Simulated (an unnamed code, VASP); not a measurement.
# LiH5 in VASP and in the unnamed code

```
Li H
1.0
     4.16938    0.00000    0.00000
    -2.08469    3.61079    0.00000
     0.00000    0.00000    3.26175
Li H
1 5
Direct
  0.00000 0.00000 0.89905
  0.66667 0.33333 0.01898
  0.50900 0.01801 0.43820
  0.50900 0.49100 0.43820
  0.98199 0.49100 0.43820
  0.33333 0.66667 0.26737
```

Alike in both runs: task relaxation of cell and atoms; functional PBE; k mesh 6 × 6 × 6; occupations gaussian, width 0.1 eV; no spin polarisation.

|  | VASP | unnamed code |
| --- | --- | --- |
| version | VASP 6.6.1 | unnamed code |
| potentials or method | VASP PAW PBE potentials, release 64 (Li_sv, H), cutoff 600 eV | scalar-relativistic, plane waves, PAW |
| valence electrons in the cell | 8 | 8 |

|  | VASP | unnamed code | unnamed code less VASP |
| --- | --- | --- | --- |
| gap on the k mesh at the Fermi level, each at its own relaxed structure (eV) | none | none | - |
| relaxed volume (Å³/atom) | 5.12 | 5.13 | +0.016 |
| relaxed length of the cell vector where the two differ most in proportion (Å) | 2.832 | 2.844 | +0.0121 |

A gap of «none» marks a metal or a gap that the smearing closes.

Noted on VASP's run: the cutoff is under 1.25 times that of the potentials, so the pressure is a little rough; the volume moved by over 15 %.

Time and hardware:

|  | VASP | unnamed code |
| --- | --- | --- |
| wall time | not given | 19 s |
| run on | 1 core | 1 thread |
| processor | AMD EPYC 7R43 (Zen 3) | Arm Neoverse V2 |
| launch command | `mpirun -np 1 vasp_std > vasp.out` | `dft run input.yaml --threads 1 --pin off --max-ram 2048MiB --backend cpu --events-out ev --progress --plain --runs-dir out` |

Each time is that of a single run on a host shared with other jobs, which can slow it. The unnamed code's time covers its whole relaxation, of 11 steps. The unnamed code was a development build.
